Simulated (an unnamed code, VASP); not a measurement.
# ZnS: VASP beside the unnamed code

```
CELL_PARAMETERS angstrom
3.82270 0.00000 0.00000
-1.91135 3.31056 0.00000
0.00000 0.00000 12.52000
ATOMIC_POSITIONS crystal
Zn 0.00000 0.00000 0.00000
Zn 0.00000 0.00000 0.50000
Zn 0.33333 0.66667 0.22304
Zn 0.66667 0.33333 0.75000
S 0.00000 0.00000 0.18750
S 0.00000 0.00000 0.68750
S 0.33333 0.66667 0.43750
S 0.66667 0.33333 0.93750
```

Alike in both runs: task single point; functional r2SCAN; k mesh 6 × 6 × 2; occupations gaussian, width 0.05 eV; no spin polarisation.

|  | VASP | unnamed code |
| --- | --- | --- |
| version | VASP 6.6.1 | unnamed code |
| potentials or method | VASP PAW PBE potentials, release 64 (Zn, S) | scalar-relativistic, plane waves, PAW |
| plane-wave cutoff (eV) | 520 | 500 |
| valence electrons in the cell | 72 | 72 |

|  | VASP | unnamed code | unnamed code less VASP |
| --- | --- | --- | --- |
| gap on the k mesh at the Fermi level (eV) | 2.04 | 2.04 | 0.000 |
| least direct gap on the mesh (eV) | 2.04 | 2.04 | 0.000 |
| pressure (GPa) | -0.3 | -0.3 | -0.04 |
| traceless stress, the component that is largest in VASP (GPa) | -1.26 | -1.26 | +0.007 |
| rms of the force components (eV/Å) | 0.412 | 0.406 | -0.0054 |

VASP's potentials were made for PBE, not for r2SCAN. Atom by atom the forces differ by 0.009 eV/Å (rms over components).

Run times:

|  | VASP | unnamed code |
| --- | --- | --- |
| wall time | not given | 9.7 s |
| run on | 1 core | 2 threads |
| processor | Intel Xeon Platinum 8488C (Sapphire Rapids) | Arm Neoverse V2 |
| launch command | `mpirun -np 1 vasp_std > vasp.out` | `dft run input.yaml --threads 2 --pin off --max-ram 5120MiB --backend cpu --events-out ev --progress --plain --runs-dir out` |

Each run was timed once on a shared host, so it is rough. A time includes anything else that the run computed. The unnamed code was a development build.
